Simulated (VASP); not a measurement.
# Nb: electric field gradients with PBEsol

Nb:

```
CELL_PARAMETERS angstrom
0.00000 2.13615 2.11500
2.13615 0.00000 2.11500
2.13615 2.13615 0.00000
ATOMIC_POSITIONS crystal
Nb 0.00000 0.00000 0.00000
```

This cell differs from its parent crystal: equal xx and yy strain of +1 %.

| Property | Result |
| --- | --- |
| Program | VASP 6.6.1 |
| Task | electric field gradients |
| Functional | PBEsol |
| Potentials or basis | VASP PAW PBE potentials, release 64 (Nb_sv) |
| Cutoff | 400 eV |
| k mesh | 13 × 13 × 13 |
| Occupations | fermi-dirac, width 0.08 eV |
| Spin | no spin polarisation |
| Dipole correction | no |
| Further INCAR settings | ALGO = Normal; EDIFF = 1e-08; NBANDS = 12 |

```json
{"Pressure": "-10.4 GPa", "Band gap on the k mesh": "zero (an odd number of electrons rules out a gap without spin polarisation)", "Largest electric field gradient by atom": "Nb +5.7 V/Å²"}
```

Stress tensor (GPa, compression positive):
```
 -9.55   0.00   0.00
  0.00  -9.55   0.00
  0.00   0.00 -11.98
```

Levels at points of the mesh, in eV from the Fermi level:
```tsv
k point	band 4	band 5	band 6	band 7	band 8	band 9
(0.00, 0.00, 0.00)	-30.17	-6.14	0.10	0.10	0.21	2.56
```

Electric field gradients, principal values (V/Å²):
```tsv
atom	least	middle	greatest (by size)
1 Nb	-2.845	-2.846	5.691
```

Wall time 25 s on 1 thread of Intel Xeon 8481C, with other jobs on the host, peak memory 0.14 GiB.

Caveat: the cell differs from its parent crystal (equal xx and yy strain of +1 %); the cell stands under tension; without QUAD_EFG the Cq values of the log hold for a quadrupole moment of 1 mb, not for the nuclei; the PAW data sets were made with another functional, which shifts forces and pressure a little.
